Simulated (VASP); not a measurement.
# AlN (P2_1) in VASP: a series of runs

AlN is run at these levels: PBEsol; tasks: single point.

Program: VASP 6.6.1. These are calculated values, not measurements. Logs are shortened: lines on timing, memory, paths and dates and some standing lists are left out, and cuts for length are marked.

## (1) The cell of the first run

Symmetry: P2_1, No. 4, monoclinic system. The conventional cell has a = 3.114 Å, b = 4.983 Å, c = 3.114 Å, α = 90.00°, β = 120.00°, γ = 90.00°. Al (site symmetry 1) has 4 N at 1.85 to 1.92 Å within 2.5 Å. N (site symmetry 1) has 4 Al at 1.85 to 1.92 Å within 2.5 Å.

## (2) Single point, PBEsol (atoms displaced along several vibrational modes)

The input, INCAR:

```
SYSTEM = AlN
  PREC = Accurate
  ENCUT = 520
  EDIFF = 1E-6
  ISMEAR = 0
  SIGMA = 0.05
  LREAL = .False.
  LASPH = .True.
  NELM = 100
  ALGO = Normal
  ISIF = 2
  LWAVE = .False.
  LCHARG = .True.
  GGA = PS
  LELF = .True.
  LVHAR = .True.
  NBANDS = 26
```

The input, KPOINTS:

```
Automatic mesh
0
Gamma
  8 8 8
  0 0 0
```

The input, POSCAR:

```
AlN
1.0
   -3.1135599857      0.0000000000      0.0000000000
    0.0000000000      5.3928440876      0.0000000000
    1.5567799928     -2.6964220438     -4.9833504711
Al N
4 4
Direct
    1.0218545139      0.3349846150      0.9984874806
    0.5218545139      0.8349846150      0.9984874806
    0.2266329667      0.9135028657      0.4984874806
    0.7266329667      0.4135028657      0.4984874806
    0.7880573392      0.1467827695      0.6165147447
    0.2880573392      0.6467827695      0.6165147447
    0.0784574055      0.7197319752      0.1165147447
    0.5784574055      0.2197319752      0.1165147447
```

Potentials or basis: VASP PAW PBE potentials, release 64 (Al, N).

On the command line:

```console
$ cat potpaw_PBE.64/Al/POTCAR potpaw_PBE.64/N/POTCAR > POTCAR
$ mpirun -np 1 vasp_std > vasp.out
```

OUTCAR:

```text
SYSTEM = AlN
   PREC = Accurate
   ENCUT = 520
   EDIFF = 1E-6
   ISMEAR = 0
   LREAL = .False.
   LASPH = .True.
   NELM = 100
   ISIF = 2
   GGA = PS

 ion  position               nearest neighbor table
   1  0.022  0.335  0.998-   7 1.85   8 1.91   5 1.91   8 1.92   3 3.01   4 3.01   3 3.06   4 3.06
                             2 3.11   2 3.11   2 3.11   2 3.11   4 3.15   3 3.15
   2  0.522  0.835  0.998-   8 1.85   7 1.91   6 1.91   7 1.92   4 3.01   3 3.01   4 3.06   3 3.06
                             1 3.11   1 3.11   1 3.11   1 3.11   3 3.15   4 3.15
   3  0.227  0.914  0.498-   6 1.85   5 1.91   7 1.91   5 1.92   1 3.01   2 3.01   1 3.06   2 3.06
                             4 3.11   4 3.11   4 3.11   4 3.11   2 3.15   1 3.15
   4  0.727  0.414  0.498-   5 1.85   6 1.91   8 1.91   6 1.92   2 3.01   1 3.01   2 3.06   1 3.06
                             3 3.11   3 3.11   3 3.11   3 3.11   1 3.15   2 3.15
   5  0.788  0.147  0.617-   4 1.85   3 1.91   1 1.91   3 1.92
   6  0.288  0.647  0.617-   3 1.85   4 1.91   2 1.91   4 1.92
   7  0.078  0.720  0.117-   1 1.85   2 1.91   3 1.91   2 1.92
   8  0.578  0.220  0.117-   2 1.85   1 1.91   4 1.91   1 1.92

  LATTYP: Found a body centered orthorhombic cell.
 ALAT       =     3.1135599857
 B/A-ratio  =     1.7320508076
 C/A-ratio  =     3.2010627667

  Lattice vectors:

 A1 = (  -1.5567799928,   2.6964220438,   4.9833504711)
 A2 = (   1.5567799929,  -2.6964220438,   4.9833504711)
 A3 = (   1.5567799928,   2.6964220438,  -4.9833504711)

Analysis of symmetry for initial positions (statically):
=====================================================================
 Subroutine PRICEL returns following result:

  LATTYP: Found a hexagonal cell.
 ALAT       =     3.1135599857
 C/A-ratio  =     1.6005313834

  Lattice vectors:

 A1 = (   3.1135599857,  -0.0000000000,   0.0000000000)
 A2 = (  -1.5567799929,  -2.6964220438,   0.0000000000)
 A3 = (  -0.0000000000,   0.0000000000,  -4.9833504711)

   2 primitive cells build up your supercell.

 Routine SETGRP: Setting up the symmetry group for a
 body centered orthorhombic supercell.

 Subroutine GETGRP returns: Found  2 space group operations
 (whereof  1 operations were pure point group operations)
 out of a pool of  8 trial point group operations.

The static configuration has the point symmetry C_1 .
 The point group associated with its full space group is C_2 .

Analysis of symmetry for dynamics (positions and initial velocities):
=====================================================================
 Subroutine PRICEL returns following result:

  LATTYP: Found a hexagonal cell.
 ALAT       =     3.1135599857
 C/A-ratio  =     1.6005313834

  Lattice vectors:

 A1 = (   3.1135599857,  -0.0000000000,   0.0000000000)
 A2 = (  -1.5567799929,  -2.6964220438,   0.0000000000)
 A3 = (  -0.0000000000,   0.0000000000,  -4.9833504711)

   2 primitive cells build up your supercell.

 Routine SETGRP: Setting up the symmetry group for a
 body centered orthorhombic supercell.

 Subroutine GETGRP returns: Found  2 space group operations
 (whereof  1 operations were pure point group operations)
 out of a pool of  8 trial point group operations.

The dynamic configuration has the point symmetry C_1 .
 The point group associated with its full space group is C_2 .

 Subroutine INISYM returns: Found  2 space group operations
 (whereof  1 operations are pure point group operations),
 and found     2 'primitive' translations

----------------------------------------------------------------------------------------

                                     Primitive cell

  volume of cell :      41.8376

  direct lattice vectors                    reciprocal lattice vectors
     3.113559986 -0.000000000  0.000000000     0.321175762 -0.185430912 -0.000000000
    -1.556779993 -2.696422044  0.000000000    -0.000000000 -0.370861825 -0.000000000
    -0.000000000  0.000000000 -4.983350471     0.000000000  0.000000000 -0.200668206

  length of vectors
     3.113559986  3.113559986  4.983350471     0.370861825  0.370861825  0.200668206

  position of ions in fractional coordinates (direct lattice)
     0.641648352  0.328518251  0.998487481
     0.358351648  0.671481749  0.498487481
     0.681674636  0.322949206  0.616514745
     0.318325364  0.677050794  0.116514745

  ion indices of the primitive-cell ions
   primitive index   ion index
                 1           1
                 2           4
                 3           5
                 4           7

----------------------------------------------------------------------------------------

 KPOINTS: Automatic mesh

Automatic generation of k-mesh.
 Grid dimensions read from file:
 generate k-points for:    8    8    8

 Generating k-lattice:

  Cartesian coordinates                     Fractional coordinates (reciprocal lattice)
    -0.040146970  0.000000000 -0.012541763     0.125000000  0.000000000  0.000000000
     0.000000000  0.023178864 -0.012541763     0.000000000  0.125000000  0.000000000
     0.000000000  0.000000000 -0.025083526     0.000000000  0.000000000  0.125000000

  Length of vectors
     0.042060374  0.026354422  0.025083526

  Shift w.r.t. Gamma in fractional coordinates (k-lattice)
     0.000000000  0.000000000  0.000000000

 Subroutine IBZKPT returns following result:
 ===========================================

 Found    150 irreducible k-points:

 Following reciprocal coordinates:
            Coordinates               Weight
  0.000000  0.000000  0.000000      1.000000
  0.125000  0.000000  0.000000      4.000000
  0.250000  0.000000  0.000000      4.000000
  0.375000  0.000000  0.000000      4.000000
  0.500000  0.000000  0.000000      2.000000
  0.000000  0.125000  0.000000      4.000000
[... 16 lines left out ...]
  0.125000 -0.250000 -0.125000      4.000000
  0.250000  0.250000  0.000000      4.000000
 [... further k-points ...]
   k-points           NKPTS =    150   k-points in BZ     NKDIM =    150   number of bands    NBANDS=     26
   number of dos      NEDOS =    301   number of ions     NIONS =      8
   total plane-waves  NPLWV =  46080
   dimension x,y,z NGX =    24 NGY =   40 NGZ =   48
   dimension x,y,z NGXF=    48 NGYF=   80 NGZF=   96
   ions per type =               4   4
   NGX,Y,Z   is equivalent  to a cutoff of  12.81, 12.33, 13.58 a.u.
   NGXF,Y,Z  is equivalent  to a cutoff of  25.63, 24.66, 27.16 a.u.
 SYSTEM =  AlN
   PREC   = accura    normal or accurate (medium, high low for compatibility)
   ISTART =      0    job   : 0-new  1-cont  2-samecut
   ICHARG =      2    charge: 1-file 2-atom 10-const
   ISPIN  =      1    spin polarized calculation?
   LNONCOLLINEAR =      F non collinear calculations
   LSORBIT =      F    spin-orbit coupling
   LASPH  =      T    aspherical Exc in radial PAW
   ENCUT  =  520.0 eV  38.22 Ry    6.18 a.u.   5.79 10.03 10.93*2*pi/ulx,y,z
   NELM   =    100;   NELMIN=  2; NELMDL= -5     # of ELM steps
   EDIFF  = 0.1E-05   stopping-criterion for ELM
   LREAL  =      F    real-space projection
   EDIFFG = 0.1E-04   stopping-criterion for IOM
   NSW    =      0    number of steps for IOM
   IBRION =     -1    ionic relax: 0-MD 1-quasi-New 2-CG
   NFREE  =      0    steps in history (QN), initial steepest desc. (CG)
   ISIF   =      2    stress and relaxation
   ISYM   =      2    0-nonsym 1-usesym 2-fastsym
   POTIM  = 0.5000    time-step for ionic-motion
   TEBEG  =    0.0;   TEEND  =   0.0 temperature during run
   PSTRESS=    0.0 pullay stress
   NELECT =      32.0000    total number of electrons
   NUPDOWN=      -1.0000    fix difference up-down
   EMIN   =  10.00;   EMAX   =-10.00  energy-range for DOS
   EFERMI =   0.00;   METHOD = LEGACY
   ISMEAR =     0;   SIGMA  =   0.05  broadening in eV -4-tet -1-fermi 0-gaus
   EFERMI_NEDOS =   21; number of points for ismear=-14 and -15
   IALGO  =     38    algorithm
   IMIX   =      4    mixing-type and parameters
     AMIX     =   0.40;   BMIX     =  1.00
     AMIX_MAG =   1.60;   BMIX_MAG =  1.00
  volume/ion in A,a.u.               =      10.46        70.58
  Fermi-wavevector in a.u.,A,eV,Ry     =   1.188300  2.245561 19.212190  1.412056
  Thomas-Fermi vector in A             =   2.324432
   LORBIT       =      0    0 simple, 1 ext, 2 COOP (PROOUT), +10 PAW based schemes
   GGA     = PS    functional components
   LHFCALC =     F    Hartree Fock is set to
   AEXX    =    0.0000 exact exchange contribution
   IVDW    =     0    specifies the selected vdW correction
   LEPSILON=     F    determine dielectric tensor
   LRPA    =     F    only Hartree local field effects (RPA)
 non-spin polarized calculation
 Gauss-broadening in eV      SIGMA  =   0.05
  energy-cutoff  :      520.00
  volume of cell :       83.68
 maximum number of plane-waves:      2272
   NGX = 11   NGY = 21   NGZ = 21

 number of electron      32.0000000 magnetization

 Free energy of the ion-electron system (eV)
  ---------------------------------------------------
  ext. energy  EPLUGINS =         0.00000000
  ---------------------------------------------------
  free energy    TOTEN  =       -62.49840498 eV

  energy without entropy =      -62.49840498  energy(sigma->0) =      -62.49840498

 E-fermi :   6.2909     XC(G=0): -11.1023

 val. band max:        6.0891054494   @ k =   0.0000   0.0000   0.0000
 cond. band min:      10.1372642942   @ k =   0.0000   0.0000   0.0000
 fundamental gap:      4.0481588449
 Fermi energy:         6.2909129177

 k-point     1 :       0.0000    0.0000    0.0000
  band No.  band energies     occupation
      1      -9.1063      2.00000
      2      -6.9237      2.00000
      3      -6.7249      2.00000
      4      -6.7249      2.00000
      5       0.0078      2.00000
      6       0.3445      2.00000
[... 18 lines left out ...]
     25      17.5908      0.00000
     26      17.5927      0.00000

 k-point     2 :       0.1250    0.0000    0.0000
  band No.  band energies     occupation
      1      -8.9419      2.00000
      2      -6.8682      2.00000
      3      -6.7236      2.00000
      4      -6.6202      2.00000
      5       0.2361      2.00000
      6       0.4414      2.00000
[... 18 lines left out ...]
     25      16.7513      0.00000
     26      17.3914      0.00000

 k-point     3 :       0.2500    0.0000    0.0000
  band No.  band energies     occupation
      1      -8.4751      2.00000
      2      -6.7188      2.00000
      3      -6.6144      2.00000
      4      -6.5154      2.00000
      5       0.8418      2.00000
      6       0.9198      2.00000
[... 18 lines left out ...]
     25      17.4497      0.00000
     26      17.5690      0.00000

 k-point     4 :       0.3750    0.0000    0.0000
  band No.  band energies     occupation
      1      -7.7971      2.00000
      2      -6.6315      2.00000
      3      -6.5370      2.00000
      4      -6.4665      2.00000
      5       1.2686      2.00000
      6       1.3609      2.00000
[... 18 lines left out ...]
     25      16.9476      0.00000
     26      17.4405      0.00000
[... 496 lines left out ...]
      1      -8.6302      2.00000
      2      -7.2391      2.00000
      3      -6.9757      2.00000
      4      -6.6070      2.00000
      5       0.8038      2.00000
      6       0.8428      2.00000
[... 18 lines left out ...]
     25      16.6417      0.00000
     26      17.6698      0.00000

 k-point    23 :       0.1250   -0.2500   -0.1250
  band No.  band energies     occupation
      1      -8.6331      2.00000
      2      -7.2305      2.00000
      3      -6.9685      2.00000
      4      -6.6196      2.00000
      5       0.8069      2.00000
      6       0.8306      2.00000
[... 18 lines left out ...]
     25      16.6359      0.00000
     26      17.5068      0.00000

 k-point    24 :       0.2500    0.2500    0.0000
  band No.  band energies     occupation
      1      -8.1368      2.00000
      2      -7.0883      2.00000
      3      -6.8897      2.00000
      4      -6.4272      2.00000
      5       1.1840      2.00000
      6       1.2432      2.00000
[... 18 lines left out ...]
     25      16.9417      0.00000
     26      17.1144      0.00000

 [... further k-points ...]

------------------------ aborting loop because EDIFF is reached ----------------------------------------

  FORCE on cell =-STRESS in cart. coord.  units (eV):
  Direction    XX          YY          ZZ          XY          YZ          ZX
  --------------------------------------------------------------------------------------
  -------------------------------------------------------------------------------------
  Total       -1.8181573      1.9069839      0.0287090     -0.1909636      0.0000000      0.0000000
  in kB      -34.8133252     36.5141403      0.5497077     -3.6564930      0.0000000      0.0000000
  external PRESSURE =       0.7501743 kB  Pullay stress =       0.0000000 kB

 VOLUME and BASIS-vectors are now :
 -----------------------------------------------------------------------------
  energy-cutoff  :      520.00
  volume of cell :       83.68
      direct lattice vectors                 reciprocal lattice vectors
    -3.113559986  0.000000000  0.000000000    -0.321175762  0.000000000 -0.100334103
     0.000000000  5.392844088  0.000000000     0.000000000  0.185430912 -0.100334103
     1.556779993 -2.696422044 -4.983350471     0.000000000  0.000000000 -0.200668206

 POSITION                                       TOTAL-FORCE (eV/Angst)
 -----------------------------------------------------------------------------------
      1.48638     -0.88582     -4.97581         0.368658     -0.575103      0.061076
     -0.07040      1.81060     -4.97581         0.368658     -0.575103      0.061076
      0.07040      3.58225     -2.48414        -0.368658      0.575103      0.061076
     -1.48638      0.88582     -2.48414        -0.368658      0.575103      0.061076
     -1.49389     -0.87081     -3.07231        -0.182655     -0.657457     -0.061076
      0.06289      1.82561     -3.07231        -0.182655     -0.657457     -0.061076
     -0.06289      3.56723     -0.58063         0.182655      0.657457     -0.061076
     -1.61967      0.87081     -0.58063         0.182655      0.657457     -0.061076
 -----------------------------------------------------------------------------------
    total drift:                               -0.000037     -0.000024      0.000894

  FREE ENERGIE OF THE ION-ELECTRON SYSTEM (eV)
  ---------------------------------------------------
  free  energy   TOTEN  =       -62.4984049782 eV

  energy  without entropy=      -62.4984049782  energy(sigma->0) =      -62.49840498
```

It took 2.4 min on 1 thread of Intel Xeon Platinum 8488C (Sapphire Rapids), shared host; peak memory 0.36 GiB.

What came out:

```yaml
Free_energy: -62.4984 eV
Pressure: 0.1 GPa
Largest_force: 0.686 eV/Å
Band_gap_on_the_k_mesh: 4.05 eV
```

Forces on the atoms (eV/Å):
```
Al   0.369 -0.575  0.061
Al   0.369 -0.575  0.061
Al  -0.369  0.575  0.061
Al  -0.369  0.575  0.061
N   -0.183 -0.657 -0.061
N   -0.183 -0.657 -0.061
N    0.183  0.657 -0.061
N    0.183  0.657 -0.061
```

Stress tensor (GPa, compression positive):
```
-3.48 -0.37  0.00
-0.37  3.65  0.00
 0.00  0.00  0.05
```

Caveat: the cell differs from its parent crystal (atoms displaced along several vibrational modes); the stress differs along the axes, from -3 to 4 GPa; the PAW data sets were made with another functional, which shifts forces and pressure a little.

(Continued in part 2 of 2.)
